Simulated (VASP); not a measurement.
A run of VASP 6.6.1 is set up as follows.

File INCAR:

```
SYSTEM = MgS
PREC     = Accurate       ! precision mode
ENCUT    = 520            ! plane-wave cutoff, eV
EDIFF    = 1E-6           ! SCF threshold, eV
ISMEAR   = -1             ! smearing method
SIGMA    = 0.1            ! smearing width, eV
LREAL    = .FALSE.        ! projectors in reciprocal space
LASPH    = .TRUE.         ! aspherical terms in the spheres
NELM     = 120            ! most SCF steps
ALGO     = Normal         ! electronic algorithm
ISIF     = 2              ! what is computed and relaxed
LWAVE    = .FALSE.        ! write WAVECAR
LCHARG   = .FALSE.        ! write CHGCAR
LDIPOL   = .TRUE.       
IDIPOL   = 3            
DIPOL    = 0.5 0.5 0.500
GGA      = PE             ! functional
EFIELD   = -0.3         
NBANDS   = 21             ! bands
GGA_COMPAT= .FALSE.      
NELMDL   = -8
```

File KPOINTS:

```
regular mesh
0
G
  4 4 1
  0 0 0
```

File POSCAR:

```
MgS
1.0
    3.6792887145      0.0000000000      0.0000000000
    0.0000000000      3.6792887145      0.0000000000
    0.0000000000      0.0000000000     17.2033000000
Mg S
3 3
Direct
    0.0000000000      0.0000000000      0.3487702941
    0.5000000000      0.5000000000      0.5000000000
    0.0000000000      0.0000000000      0.6512297059
    0.5000000000      0.5000000000      0.3487702941
    0.0000000000      0.0000000000      0.5000000000
    0.5000000000      0.5000000000      0.6512297059
```

Potentials or basis: VASP PAW PBE potentials, release 64 (Mg, S).

Launch:

```bash
$ cat potpaw_PBE.64/Mg/POTCAR potpaw_PBE.64/S/POTCAR > POTCAR
$ mpirun -np 1 vasp_std > vasp.out
```

(1) Estimate the largest force.

(2) Estimate the band gap on the k mesh.

Answers

(1) 0.734 eV/Å.

(2) 2.46 eV (least direct gap 2.74 eV).

Caveat: the k points lie up to 0.43 Å⁻¹ apart.

Cost: the PBE single point behind this (6 atoms in its input) took 2.2 min of wall time on one MPI rank of Intel Xeon (Emerald Rapids). The host was shared, so the time is rough.
